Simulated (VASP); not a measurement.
BeCdO2:

```
Be Cd O
1.0
     3.06799    0.00000    0.00000
    -1.53400    2.65696    0.00000
     0.00000    0.00000    6.70558
Be Cd O
1 1 2
Direct
  0.66667 0.33333 0.00000
  0.00000 0.00000 0.50000
  0.00000 0.00000 0.24153
  0.00000 0.00000 0.75847
```

The cell was generated, and may not be a known phase.

```yaml
Program: VASP 6.6.1
Task: relaxation of cell and atoms
Functional: PBE
Potentials_or_basis: VASP PAW PBE potentials, release 64 (Be, Cd, O)
Cutoff: 600 eV
k_mesh: 5 × 5 × 2
Occupations: gaussian, width 0.15 eV
Spin: no spin polarisation
```

At the start: pressure 15.4 GPa; volume 13.67 Å³/atom.

**Question.** How do energy, volume and symmetry change on relaxing?

**Answer.** Over 12 steps the energy falls by 1214.4 meV/atom and the volume is 11.33 Å³/atom (-17.1 %); space group P-6m2 (No. 187, to 0.1 Å) before and after.

Step by step:
| step | energy change (eV) | largest force (eV/Å) | pressure (GPa) | volume (Å³) |
| --- | --- | --- | --- | --- |
| 1 | 0.0000 | 12.2055 | 15.42 | 54.66 |
| 2 | -2.3078 | 2.0473 | -20.94 | 64.93 |
| 3 | -2.3052 | 2.0369 | -21.03 | 64.77 |
| 4 | -4.7470 | 0.4624 | -5.22 | 48.97 |
| 5 | -4.7707 | 0.9868 | 1.08 | 46.97 |
| 6 | -4.7835 | 0.3288 | -1.74 | 47.79 |
| 7 | -4.7828 | 0.5634 | -0.74 | 47.49 |
| 8 | -4.8179 | 0.1991 | -1.58 | 47.05 |
| 9 | -4.8445 | 0.3965 | -2.50 | 46.21 |
| 10 | -4.8567 | 0.1073 | -0.42 | 45.32 |
| 11 | -4.8567 | 0.1250 | -0.56 | 45.37 |
| 12 | -4.8577 | 0.0621 | -0.27 | 45.33 |

Final structure:
```
CELL_PARAMETERS angstrom
2.81389 0.00000 0.00000
-1.40695 2.43690 0.00000
0.00000 0.00000 6.60989
ATOMIC_POSITIONS crystal
Be 0.66667 0.33333 0.00000
Cd 0.00000 0.00000 0.50000
O 0.00000 0.00000 0.13525
O 0.00000 0.00000 0.86475
```

Caveat: the k points lie up to 0.52 Å⁻¹ apart in the final cell, too coarse for converged energies and pressures of a metal; the volume moved by over 15 % at a fixed basis, so the end points are rough; the relaxation stopped at a loose force limit of 0.08 eV/Å, so its end isn't a converged minimum.

Cost: the PBE cell relaxation behind this (4 atoms in its input) needed 2.6 min of wall time on one MPI rank of AMD EPYC (Zen 3). Command: `mpirun -np 1 vasp_std > vasp.out`. The host was shared, so the time is rough.
